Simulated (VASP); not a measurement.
# NaI (Fm-3m) in VASP: a series of runs, part 2 of 2

VASP 6.6.1. Earlier steps stand in the parts before.

### Step 3. Single point, PBE

This run uses another cell than the first one, of 34.78 Å³/atom.

INCAR reads:

```
PREC = Accurate ; ENCUT = 500
EDIFF = 1E-6 ; ISMEAR = 0
SIGMA = 0.02 ; LREAL = F
LASPH = T ; NELM = 120
ALGO = Normal ; ISIF = 2
LWAVE = F ; LCHARG = F
GGA = PE ; NBANDS = 14
GGA_COMPAT = F
```

KPOINTS reads:

```
Automatic mesh
0
Gamma
  6 6 6
```

POSCAR reads:

```
NaI
1.0
    0.0000000000      3.2641967348      3.2641967348
    3.2641967348      0.0000000000      3.2641967348
    3.2641967348      3.2641967348      0.0000000000
Na I
1 1
Direct
    0.0000000000      0.0000000000      0.0000000000
    0.5000000000      0.5000000000      0.5000000000
```

Potentials or basis: VASP PAW PBE potentials, release 64 (Na_pv, I).

The run is started by

```console
$ cat potpaw_PBE.64/Na_pv/POTCAR potpaw_PBE.64/I/POTCAR > POTCAR
$ mpirun -np 1 vasp_std > vasp.out
```

OUTCAR:

```text
PREC = Accurate
   ENCUT = 500
   EDIFF = 1E-6
   ISMEAR = 0
   LREAL = F
   LASPH = T
   NELM = 120
   ISIF = 2
   GGA = PE

 ion  position               nearest neighbor table
   1  0.000  0.000  0.000-
   2  0.500  0.500  0.500-

  LATTYP: Found a face centered cubic cell.
 ALAT       =     6.5283934696

  Lattice vectors:

 A1 = (   0.0000000000,   3.2641967348,   3.2641967348)
 A2 = (   3.2641967348,   0.0000000000,   3.2641967348)
 A3 = (   3.2641967348,   3.2641967348,   0.0000000000)

Analysis of symmetry for initial positions (statically):
=====================================================================
 Subroutine PRICEL returns:
 Original cell was already a primitive cell.

 Routine SETGRP: Setting up the symmetry group for a
 face centered cubic supercell.

 Subroutine GETGRP returns: Found 48 space group operations
 (whereof 48 operations were pure point group operations)
 out of a pool of 48 trial point group operations.

The static configuration has the point symmetry O_h .

Analysis of symmetry for dynamics (positions and initial velocities):
=====================================================================
 Subroutine PRICEL returns:
 Original cell was already a primitive cell.

 Routine SETGRP: Setting up the symmetry group for a
 face centered cubic supercell.

 Subroutine GETGRP returns: Found 48 space group operations
 (whereof 48 operations were pure point group operations)
 out of a pool of 48 trial point group operations.

The dynamic configuration has the point symmetry O_h .

 Subroutine INISYM returns: Found 48 space group operations
 (whereof 48 operations are pure point group operations),
 and found     1 'primitive' translations

----------------------------------------------------------------------------------------

                                     Primitive cell

  volume of cell :      69.5599

  direct lattice vectors                    reciprocal lattice vectors
     0.000000000  3.264196735  3.264196735    -0.153177042  0.153177042  0.153177042
     3.264196735  0.000000000  3.264196735     0.153177042 -0.153177042  0.153177042
     3.264196735  3.264196735  0.000000000     0.153177042  0.153177042 -0.153177042

  length of vectors
     4.616271293  4.616271293  4.616271293     0.265310419  0.265310419  0.265310419

  position of ions in fractional coordinates (direct lattice)
     0.000000000  0.000000000  0.000000000
     0.500000000  0.500000000  0.500000000

  ion indices of the primitive-cell ions
   primitive index   ion index
                 1           1
                 2           2

----------------------------------------------------------------------------------------

 KPOINTS: Automatic mesh

Automatic generation of k-mesh.
 Grid dimensions read from file:
 generate k-points for:    6    6    6

 Generating k-lattice:

  Cartesian coordinates                     Fractional coordinates (reciprocal lattice)
    -0.025529507  0.025529507  0.025529507     0.166666667  0.000000000  0.000000000
     0.025529507 -0.025529507  0.025529507     0.000000000  0.166666667  0.000000000
     0.025529507  0.025529507 -0.025529507     0.000000000  0.000000000  0.166666667

  Length of vectors
     0.044218403  0.044218403  0.044218403

  Shift w.r.t. Gamma in fractional coordinates (k-lattice)
     0.000000000  0.000000000  0.000000000

 Subroutine IBZKPT returns following result:
 ===========================================

 Found     16 irreducible k-points:

 Following reciprocal coordinates:
            Coordinates               Weight
  0.000000  0.000000  0.000000      1.000000
  0.166667  0.000000  0.000000      8.000000
  0.333333  0.000000  0.000000      8.000000
  0.500000  0.000000  0.000000      4.000000
  0.166667  0.166667  0.000000      6.000000
  0.333333  0.166667  0.000000     24.000000
[... 8 lines left out ...]
 -0.333333  0.333333  0.166667     24.000000
 -0.333333  0.500000  0.166667     12.000000
   k-points           NKPTS =     16   k-points in BZ     NKDIM =     16   number of bands    NBANDS=     14
   number of dos      NEDOS =    301   number of ions     NIONS =      2
   total plane-waves  NPLWV =  46656
   dimension x,y,z NGX =    36 NGY =   36 NGZ =   36
   dimension x,y,z NGXF=    72 NGYF=   72 NGZF=   72
   ions per type =               1   1
   NGX,Y,Z   is equivalent  to a cutoff of  12.96, 12.96, 12.96 a.u.
   NGXF,Y,Z  is equivalent  to a cutoff of  25.93, 25.93, 25.93 a.u.
 SYSTEM =  unknown system
   PREC   = accura    normal or accurate (medium, high low for compatibility)
   ISTART =      0    job   : 0-new  1-cont  2-samecut
   ICHARG =      2    charge: 1-file 2-atom 10-const
   ISPIN  =      1    spin polarized calculation?
   LNONCOLLINEAR =      F non collinear calculations
   LSORBIT =      F    spin-orbit coupling
   LASPH  =      T    aspherical Exc in radial PAW
   ENCUT  =  500.0 eV  36.75 Ry    6.06 a.u.   8.42  8.42  8.42*2*pi/ulx,y,z
   NELM   =    120;   NELMIN=  2; NELMDL= -5     # of ELM steps
   EDIFF  = 0.1E-05   stopping-criterion for ELM
   LREAL  =      F    real-space projection
   EDIFFG = 0.1E-04   stopping-criterion for IOM
   NSW    =      0    number of steps for IOM
   IBRION =     -1    ionic relax: 0-MD 1-quasi-New 2-CG
   NFREE  =      0    steps in history (QN), initial steepest desc. (CG)
   ISIF   =      2    stress and relaxation
   ISYM   =      2    0-nonsym 1-usesym 2-fastsym
   POTIM  = 0.5000    time-step for ionic-motion
   TEBEG  =    0.0;   TEEND  =   0.0 temperature during run
   PSTRESS=    0.0 pullay stress
   NELECT =      14.0000    total number of electrons
   NUPDOWN=      -1.0000    fix difference up-down
   EMIN   =  10.00;   EMAX   =-10.00  energy-range for DOS
   EFERMI =   0.00;   METHOD = LEGACY
   ISMEAR =     0;   SIGMA  =   0.02  broadening in eV -4-tet -1-fermi 0-gaus
   EFERMI_NEDOS =   21; number of points for ismear=-14 and -15
   IALGO  =     38    algorithm
   IMIX   =      4    mixing-type and parameters
     AMIX     =   0.40;   BMIX     =  1.00
     AMIX_MAG =   1.60;   BMIX_MAG =  1.00
  volume/ion in A,a.u.               =      34.78       234.71
  Fermi-wavevector in a.u.,A,eV,Ry     =   0.959396  1.812995 12.523353  0.920440
  Thomas-Fermi vector in A             =   2.088588
   LORBIT       =      0    0 simple, 1 ext, 2 COOP (PROOUT), +10 PAW based schemes
   GGA     = PE    functional components
   LHFCALC =     F    Hartree Fock is set to
   AEXX    =    0.0000 exact exchange contribution
   IVDW    =     0    specifies the selected vdW correction
   LEPSILON=     F    determine dielectric tensor
   LRPA    =     F    only Hartree local field effects (RPA)
 non-spin polarized calculation
 Gauss-broadening in eV      SIGMA  =   0.02
  energy-cutoff  :      500.00
  volume of cell :       69.56
 maximum number of plane-waves:      1807
 NGX is ok and might be reduce to    36

 number of electron      13.9999993 magnetization

 Free energy of the ion-electron system (eV)
  ---------------------------------------------------
  ext. energy  EPLUGINS =         0.00000000
  ---------------------------------------------------
  free energy    TOTEN  =        -5.38739142 eV

  energy without entropy =       -5.38739142  energy(sigma->0) =       -5.38739142

 E-fermi :   0.7449     XC(G=0):  -7.6018

 val. band max:        0.6316037543   @ k =   0.0000   0.0000   0.0000
 cond. band min:       4.2053598226   @ k =   0.0000   0.0000   0.0000
 fundamental gap:      3.5737560683
 Fermi energy:         0.7449125791

 k-point     1 :       0.0000    0.0000    0.0000
  band No.  band energies     occupation
      1     -21.8397      2.00000
      2     -21.8397      2.00000
      3     -21.8397      2.00000
      4     -10.3218      2.00000
      5       0.6316      2.00000
      6       0.6316      2.00000
      7       0.6316      2.00000
      8       4.2054      0.00000
      9       8.5596      0.00000
     10       8.5596      0.00000
     11       8.5596      0.00000
     12      10.3362      0.00000
     13      10.3362      0.00000
     14      11.0475      0.00000
[... 241 lines left out ...]
      1     -21.8427      2.00000
      2     -21.8417      2.00000
      3     -21.8413      2.00000
      4      -9.9543      2.00000
      5      -0.9625      2.00000
      6      -0.4208      2.00000
      7      -0.2145      2.00000
      8       5.9413      0.00000
      9       7.1382      0.00000
     10       9.1133      0.00000
     11       9.1729      0.00000
     12      12.0897      0.00000
     13      12.9541      0.00000
     14      13.1115      0.00000

------------------------ aborting loop because EDIFF is reached ----------------------------------------

  FORCE on cell =-STRESS in cart. coord.  units (eV):
  Direction    XX          YY          ZZ          XY          YZ          ZX
  --------------------------------------------------------------------------------------
  -------------------------------------------------------------------------------------
  Total        0.0033723      0.0033723      0.0033723     -0.0000000     -0.0000000      0.0000000
  in kB        0.0776747      0.0776747      0.0776747     -0.0000000     -0.0000000      0.0000000
  external PRESSURE =       0.0776747 kB  Pullay stress =       0.0000000 kB

 VOLUME and BASIS-vectors are now :
 -----------------------------------------------------------------------------
  energy-cutoff  :      500.00
  volume of cell :       69.56
      direct lattice vectors                 reciprocal lattice vectors
     0.000000000  3.264196735  3.264196735    -0.153177042  0.153177042  0.153177042
     3.264196735  0.000000000  3.264196735     0.153177042 -0.153177042  0.153177042
     3.264196735  3.264196735  0.000000000     0.153177042  0.153177042 -0.153177042

 POSITION                                       TOTAL-FORCE (eV/Angst)
 -----------------------------------------------------------------------------------
      0.00000      0.00000      0.00000         0.000000     -0.000000      0.000000
      3.26420      3.26420      3.26420        -0.000000      0.000000     -0.000000
 -----------------------------------------------------------------------------------
    total drift:                                0.000000      0.000000      0.000000

  FREE ENERGIE OF THE ION-ELECTRON SYSTEM (eV)
  ---------------------------------------------------
  free  energy   TOTEN  =        -5.3873914222 eV

  energy  without entropy=       -5.3873914222  energy(sigma->0) =       -5.38739142
```

Wall time 22 s (1 thread of Intel Xeon (Emerald Rapids), shared host); peak memory 0.21 GiB.

What came out:

- Free energy: -5.3874 eV
- Pressure: 0.0 GPa
- Band gap on the k mesh: 3.57 eV

Levels at points of the mesh, in eV from the valence-band top:
| k point | band 3 | band 4 | band 5 | band 6 | band 7 | band 8 | band 9 | band 10 | band 11 | band 12 |
| --- | --- | --- | --- | --- | --- | --- | --- | --- | --- | --- |
| (0.00, 0.00, 0.00) | -22.47 | -10.95 | 0.00 | 0.00 | 0.00 | 3.57 | 7.93 | 7.93 | 7.93 | 9.70 |
| (0.50, 0.00, 0.00) | -22.47 | -10.66 | -2.09 | -0.27 | -0.27 | 5.09 | 7.42 | 7.42 | 8.54 | 10.24 |
| (0.50, 0.50, 0.00) | -22.47 | -10.59 | -1.82 | -0.71 | -0.71 | 4.47 | 5.60 | 9.71 | 11.15 | 11.15 |

Caveat: spin-orbit coupling is left out, which moves the levels of the heavy elements.

### Step 4. Single point, PBE

This run uses another cell than the first one, of 34.78 Å³/atom.

INCAR reads:

```
SYSTEM = NaI
  PREC = Accurate
  ENCUT = 500
  EDIFF = 1E-6
  ISMEAR = 0
  SIGMA = 0.01
  LREAL = .FALSE.
  LASPH = .TRUE.
  NELM = 120
  ALGO = Normal
  ISIF = 2
  LWAVE = .FALSE.
  LCHARG = .FALSE.
  GGA = PE
  NBANDS = 14
  GGA_COMPAT = .FALSE.
```

KPOINTS reads:

```
regular mesh
0
G
  8 8 8
  0 0 0
```

POSCAR is that of step 3.

The run is started by

```console
$ cat potpaw_PBE.64/Na_pv/POTCAR potpaw_PBE.64/I/POTCAR > POTCAR
$ mpirun -np 1 vasp_std > vasp.out
```

Run time: 24 s. Hardware: 1 thread of Intel Xeon 8481C, shared host; peak memory 0.21 GiB.

Results (log left out):

* Free energy: -5.3875 eV
* Pressure: 0.0 GPa
* Band gap on the k mesh: 3.57 eV

Levels at points of the mesh, in eV from the valence-band top:
```
           k point  band 5  band 6  band 7  band 8  band 9  band 10
(0.00, 0.00, 0.00)    0.00    0.00    0.00    3.57    7.93     7.93
(0.50, 0.00, 0.00)   -2.09   -0.27   -0.27    5.09    7.42     7.42
(0.50, 0.50, 0.00)   -1.82   -0.71   -0.71    4.47    5.60     9.71
```

Caveat: spin-orbit coupling is left out, which moves the levels of the heavy elements.

### Step 5. Summary

```tsv
cell	k mesh	smearing	gap on the mesh (eV)	pressure (GPa)
a = 4.577 Å, angles 60.0°, 2 atoms	6 × 6 × 6	gaussian 0.1 eV	3.64	0.4
a = 4.616 Å, angles 60.0°, 2 atoms	6 × 6 × 6	gaussian 0.02 eV	3.57	0.0
a = 4.616 Å, angles 60.0°, 2 atoms	8 × 8 × 8	gaussian 0.01 eV	3.57	0.0
```

Alike in all rows: task single point; level PBE; potentials or basis VASP PAW PBE potentials, release 64 (Na_pv, I); no spin polarisation; cutoff (eV) 500.

Caveats: spin-orbit coupling is left out, which moves the levels of the heavy elements.

Total energies depend on the potentials used, so only differences within one code and one set of settings carry meaning.
